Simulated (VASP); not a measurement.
Set up this calculation in VASP 6.6.1, as the native input.

```yaml
Task: relaxation of cell and atoms
Functional: r2SCAN
Potentials_or_basis: VASP PAW PBE potentials, release 64 (Ta_sv_GW, N)
Cutoff: 770 eV
k_mesh: 10 × 10 × 10
Occupations: fermi-dirac, width 0.05 eV
Spin: no spin polarisation
Hubbard_terms: Ta d U = 6.0 eV
Dipole_correction: no
Further_INCAR_settings: ALGO = Normal; EDIFF = 1e-07; IBRION = 2; EDIFFG = -0.01; NSW = 60; ISIF = 3
```

TaN:

```
Ta N
1.0
     0.00000    2.17900    2.17900
     2.17900    0.00000    2.17900
     2.17900    2.17900    0.00000
Ta N
1 1
Direct
  0.50000 0.50000 0.50000
  0.00000 0.00000 0.00000
```

The input as run:

POSCAR

```
TaN
1.0
    0.0000000000      2.1790013100      2.1790013100
    2.1790013100      0.0000000000      2.1790013100
    2.1790013100      2.1790013100      0.0000000000
Ta N
1 1
Direct
    0.5000000000      0.5000000000      0.5000000000
    0.0000000000      0.0000000000      0.0000000000
```

INCAR.step1

```
SYSTEM = TaN
ALGO = Normal
EDIFF = 1E-5
EDIFFG = -0.005
ENCUT = 770
GGA = PE
GGA_COMPAT = .FALSE.
IBRION = 2
ISIF = 3
ISMEAR = -1
LASPH = .TRUE.
LCHARG = .FALSE.
LDAU = .TRUE.
LDAUJ = 0 0
LDAUL = 2 -1
LDAUTYPE = 2
LDAUU = 6 0
LMAXMIX = 4
LREAL = .FALSE.
LWAVE = .TRUE.
NELM = 200
NELMIN = 4
NSW = 100
PREC = Accurate
SIGMA = 0.05
```

INCAR.step2

```
SYSTEM = TaN
ALGO = Normal
EDIFF = 1E-7
EDIFFG = -0.01
ENCUT = 770
GGA_COMPAT = .FALSE.
IBRION = 2
ISIF = 3
ISMEAR = -1
ISTART = 1
LASPH = .TRUE.
LCHARG = .FALSE.
LDAU = .TRUE.
LDAUJ = 0 0
LDAUL = 2 -1
LDAUPRINT = 1
LDAUTYPE = 2
LDAUU = 6 0
LMAXMIX = 4
LMIXTAU = .TRUE.
LREAL = .FALSE.
LWAVE = .FALSE.
METAGGA = R2SCAN
NELM = 200
NELMIN = 4
NSW = 60
PREC = Accurate
SIGMA = 0.05
```

KPOINTS

```
k-points
0
G
  10 10 10
  0 0 0
```

Potentials or basis: VASP PAW PBE potentials, release 64 (Ta_sv_GW, N).

Launch:

```bash
$ cat potpaw_PBE.64/Ta_sv_GW/POTCAR potpaw_PBE.64/N/POTCAR > POTCAR
$ cp INCAR.step1 INCAR
$ mpirun -np 1 vasp_std > vasp.out
$ cp INCAR.step2 INCAR
$ mpirun -np 1 vasp_std > vasp.out
```

It gave:

- Relaxed volume: 11.19 Å³/atom
- Relaxed cell: a = 3.163 Å, b = 3.163 Å, c = 3.163 Å, α = 60.00°, β = 60.00°, γ = 60.00°
- Space group after relaxing (to 0.1 Å): Fm-3m (No. 225)
- Energy gained by relaxing: 74.8 meV/atom
- Ionic steps: 16
- Pressure after relaxing: 0.1 GPa
- Band gap on the k mesh: zero (bands 9 and 10 overlap by 3.82 eV)

Caveat: the PAW data sets were made with another functional, which shifts forces and pressure a little; spin-orbit coupling is left out, which moves the levels of the heavy elements; U without spin polarisation on a metal has little footing.

It took 20 min on 1 thread of Intel(R) Xeon(R) Platinum 8259CL CPU @ 2.50GHz (Skylake/Cascade Lake), with other jobs on the host, peak memory 0.19 GiB.
